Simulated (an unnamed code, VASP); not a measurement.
**Li2O: VASP beside the unnamed code**

Contents of INCAR:

```
SYSTEM = Li2O
PREC     = Accurate       ! precision mode
ENCUT    = 750            ! plane-wave cutoff, eV
EDIFF    = 1E-6           ! SCF threshold, eV
ISMEAR   = 0              ! smearing method
SIGMA    = 0.05           ! smearing width, eV
LREAL    = .FALSE.        ! projectors in reciprocal space
LASPH    = .TRUE.         ! aspherical terms in the spheres
NELM     = 120            ! most SCF steps
ALGO     = Normal         ! electronic algorithm
ISIF     = 2              ! what is computed and relaxed
LWAVE    = .FALSE.        ! write WAVECAR
LCHARG   = .FALSE.        ! write CHGCAR
GGA      = PS             ! functional
NBANDS   = 13             ! bands
GGA_COMPAT= .FALSE.
```

File KPOINTS:

```
regular mesh
0
G
  8 8 8
  0 0 0
```

Contents of POSCAR:

```
Li2O
1.0
    0.0000000000      2.3095000000      2.3095000000
    2.3095000000      0.0000000000      2.3095000000
    2.3095000000      2.3095000000      0.0000000000
Li O
2 1
Direct
    0.2500000000      0.2500000000      0.2500000000
    0.7500000000      0.7500000000      0.7500000000
   -0.0649491232     -0.0649491232      0.0649491232
```

Input for the unnamed code:

```yaml
crystal:
  lattice:
    - [0.0, 2.3095, 2.3095]
    - [2.3095, 0.0, 2.3095]
    - [2.3095, 2.3095, 0.0]
  atoms:
    - { symbol: Li, position: [0.25, 0.25, 0.25] }
    - { symbol: Li, position: [0.75, 0.75, 0.75] }
    - { symbol: O, position: [-0.0649491232, -0.0649491232, 0.0649491232] }
basis:
  ecutwfc: 420
kpoints:
  mp_grid: { grid: [8, 8, 8] }
hamiltonian:
  xc: pbesol
scf:
  occupations: { method: gaussian, width: 0.05 }
output:
  forces: true
  stress: true
  eigenvalues: true
```

Change from the starting cell: all O atoms moved -0.300 Å, as atom 3 along Cartesian [0 0 1].

Alike in both runs: task single point; functional PBEsol; k mesh 8 × 8 × 8; occupations gaussian, width 0.05 eV; no spin polarisation.

|  | VASP | unnamed code |
| --- | --- | --- |
| version | VASP 6.6.1 | unnamed code |
| potentials or method | VASP PAW PBE potentials, release 64 (Li_sv, O) | scalar-relativistic, plane waves, PAW |
| plane-wave cutoff (eV) | 750 | 420 |
| valence electrons in the cell | 12 | 12 |

VASP gave:

* gap on the k mesh at the Fermi level (eV): 4.60
* least direct gap on the mesh (eV): 4.95
* pressure (GPa): 2.6
* traceless stress, the component that is largest in VASP (GPa): -2.65
* rms of the force components (eV/Å): 0.593

Question: What did the unnamed code give for the same quantities?

Answer: gap on the k mesh at the Fermi level (eV): 4.61; least direct gap on the mesh (eV): 4.94; pressure (GPa): 2.4; traceless stress, the component that is largest in VASP (GPa): -2.46; rms of the force components (eV/Å): 0.572.

VASP's potentials were made for PBE, not for PBEsol. Atom by atom the forces differ by 0.021 eV/Å (rms over components). The functional is the same, so the differences come from potentials, cutoffs and numerics.
